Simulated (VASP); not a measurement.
A run of VASP 6.6.1 is set up as follows.

Contents of POSCAR:

```
SnO
1.0
    3.8151767054      0.0000000000      0.0000000000
    0.0000000000      3.8151767054      0.0000000000
    0.0000000000      0.0000000000      5.0615795521
Sn O
2 2
Direct
    0.5000000000      0.0000000000      0.2269651528
    0.0000000000      0.5000000000      0.7730348472
    0.0000000000      0.0000000000      0.0000000000
    0.5000000000      0.5000000000      0.0000000000
```

The input INCAR.step1:

```
SYSTEM = SnO
PREC = Accurate
ENCUT = 520
ISMEAR = 0
SIGMA = 0.01
LREAL = .FALSE.
LASPH = .TRUE.
NELM = 100
NBANDS = 28
GGA = PE
ALGO = Normal
EDIFF = 1E-4
LWAVE = .TRUE.
LCHARG = .FALSE.
```

INCAR.step2

```
SYSTEM = SnO
PREC = Accurate
ENCUT = 520
EDIFF = 1E-6
ISMEAR = 0
SIGMA = 0.01
LREAL = .FALSE.
LASPH = .TRUE.
NELM = 100
ALGO = Normal
ISIF = 2
LWAVE = .FALSE.
LCHARG = .FALSE.
METAGGA = R2SCAN
LMIXTAU = .TRUE.
NBANDS = 28
ISTART = 1
```

The input KPOINTS:

```
Automatic mesh
0
G
  10 10 8
  0 0 0
```

Potentials or basis: VASP PAW PBE potentials, release 64 (Sn_d, O).

Run with:

```bash
$ cat potpaw_PBE.64/Sn_d/POTCAR potpaw_PBE.64/O/POTCAR > POTCAR
$ cp INCAR.step1 INCAR
$ mpirun -np 1 vasp_std > vasp.out
$ cp INCAR.step2 INCAR
$ mpirun -np 1 vasp_std > vasp.out
```

Problem. Predict the largest force.

Solution. 0.136 eV/Å.

Problem. Predict the pressure.

Solution. -0.1 GPa.

Problem. Predict the band gap on the k mesh.

Solution. 0.59 eV (least direct gap 2.28 eV).

Forces in eV/Å, atoms in the order of the input:
```
Sn   0.000  0.000  0.136
Sn   0.000  0.000 -0.136
O    0.000  0.000  0.000
O    0.000  0.000  0.000
```

Caveat: semilocal functionals underestimate gaps, and a narrow one can read as zero; the PAW data sets were made with another functional, which shifts forces and pressure a little; spin-orbit coupling is left out, which moves the levels of the heavy elements. A k mesh can miss the band edges.

Time and hardware: the r2SCAN single point behind this (4 atoms in its input) took 4.6 min on one MPI rank of Intel Xeon 6975P-C (Granite Rapids). The host was shared with other jobs.
